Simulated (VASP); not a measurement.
Here is a VASP 6.6.1 calculation.

The input INCAR:

```
SYSTEM = Cr
ALGO = Normal ; EDIFF = 1E-6
ENCUT = 520 ; GGA = RP
ISIF = 2 ; ISMEAR = -1
LASPH = .TRUE. ; LCHARG = .FALSE.
LREAL = .FALSE. ; LWAVE = .FALSE.
NBANDS = 25 ; NELM = 60
PREC = Accurate ; SIGMA = 0.1
```

KPOINTS

```
k-points
0
G
  10 10 15
  0 0 0
```

Contents of POSCAR:

```
Cr
1.0
    4.4261728108      0.0000000000      0.0000000000
   -2.2130864054      3.8331780957      0.0000000000
    0.0000000000      0.0000000000      2.3982826384
Cr
3
Direct
    1.0000000000      0.0000000000      0.0000000000
    0.3333333333      0.6666666667      0.5000000000
    0.6666666667      0.3333333333      0.5000000000
```

Potentials or basis: VASP PAW PBE potentials, release 64 (Cr_pv).

Command:

```console
$ cat potpaw_PBE.64/Cr_pv/POTCAR > POTCAR
$ mpirun -np 1 vasp_std > vasp.out
```

Question: Predict the band gap on the k mesh.

Answer: Zero (band 18 reaches 9.14 eV, above the bottom of band 19 at 8.67 eV).

Question: Predict the pressure.

Answer: -19.8 GPa.

Stress tensor (GPa, compression positive):
```
-19.42   0.00   0.00
  0.00 -19.42   0.00
  0.00   0.00 -20.51
```

Caveat: the PAW data sets were made with another functional, which shifts forces and pressure a little; the run has no spin polarisation. Spin polarisation is off, so any magnetic state and its effect on volume and gap are missing.

Time and hardware: the RPBE single point behind this (3 atoms in its input) took 42 s of wall time on one MPI rank of Intel Xeon 6975P-C (Granite Rapids). The host was shared with other jobs, which can slow a run.
